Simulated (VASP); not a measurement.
Write the native input for VASP 6.6.1 that does the following.

| Quantity | Value |
| --- | --- |
| Task | single point |
| Functional | PBEsol |
| Potentials or basis | VASP PAW PBE potentials, release 64 (W_sv, N) |
| Cutoff | 600 eV |
| k mesh | 6 × 6 × 6 |
| Occupations | gaussian, width 0.05 eV |
| Spin | collinear spin |
| Starting moments | [0.91, 0.91, 0.91, 0.2, 0.15, 0.15, 0.15] μB |
| Fixed moment | 5.4 μB |
| Hubbard terms | W d U = 4.0 eV |
| Dipole correction | no |
| Further INCAR settings | ALGO = Normal; EDIFF = 1e-06; NBANDS = 44 |

The structure of W3N4 lies in POSCAR:

```
W3N4
1.0
    4.1219995300      0.0000000000      0.0000000000
    0.0000000000      4.1219995300      0.0000000000
    0.0000000000      0.0000000000      4.1219995300
W N
3 4
Direct
    0.5000000000      0.5000000000      0.0000000000
    0.0000000000      0.5000000000      0.5000000000
    0.5000000000      0.0000000000      0.5000000000
    0.5000000000      0.5000000000      0.5000000000
    0.5000000000      0.0000000000      0.0000000000
    0.0000000000      0.5000000000      0.0000000000
    0.0000000000      0.0000000000      0.5000000000
```

One way to write it, as run:

INCAR

```
SYSTEM = W3N4
PREC = Accurate ; ENCUT = 600
EDIFF = 1E-6 ; ISMEAR = 0
SIGMA = 0.05 ; LREAL = .FALSE.
LASPH = .TRUE. ; NELM = 200
ALGO = Normal ; ISIF = 2
LWAVE = .FALSE. ; LCHARG = .FALSE.
ISPIN = 2 ; MAGMOM = 0.91 0.91 0.91 0.2 0.15 0.15 0.15
LORBIT = 11 ; NUPDOWN = 5.4
LMAXMIX = 4 ; LDAU = .TRUE.
LDAUTYPE = 2 ; LDAUL = 2 -1
LDAUU = 4 0 ; LDAUJ = 0 0
LDAUPRINT = 1 ; GGA = PS
NBANDS = 44 ; GGA_COMPAT = .FALSE.
```

KPOINTS

```
regular mesh
0
G
  6 6 6
  0 0 0
```

Potentials or basis: VASP PAW PBE potentials, release 64 (W_sv, N).

Command:

```sh
$ cat potpaw_PBE.64/W_sv/POTCAR potpaw_PBE.64/N/POTCAR > POTCAR
$ mpirun -np 1 vasp_std > vasp.out
```

It gave:

```json
{"Pressure": "46.4 GPa", "Net moment": "5.40 μB per cell", "Site moments": "W +1.31; N +0.13, +0.17 (each value once) μB", "Valence electrons inside the program's atomic spheres": "W 12.22; N 3.91, 3.76 (each value once)"}
```

Caveat: the moment is held away from its start; the cell stands under pressure; the PAW data sets were made with another functional, which shifts forces and pressure a little; the total moment is fixed, so each spin has its own Fermi level and the state may be an excited one.

It took 110 s on 1 thread of Oxide Virtual Turin-like Processor (shared host), peak memory 0.27 GiB.
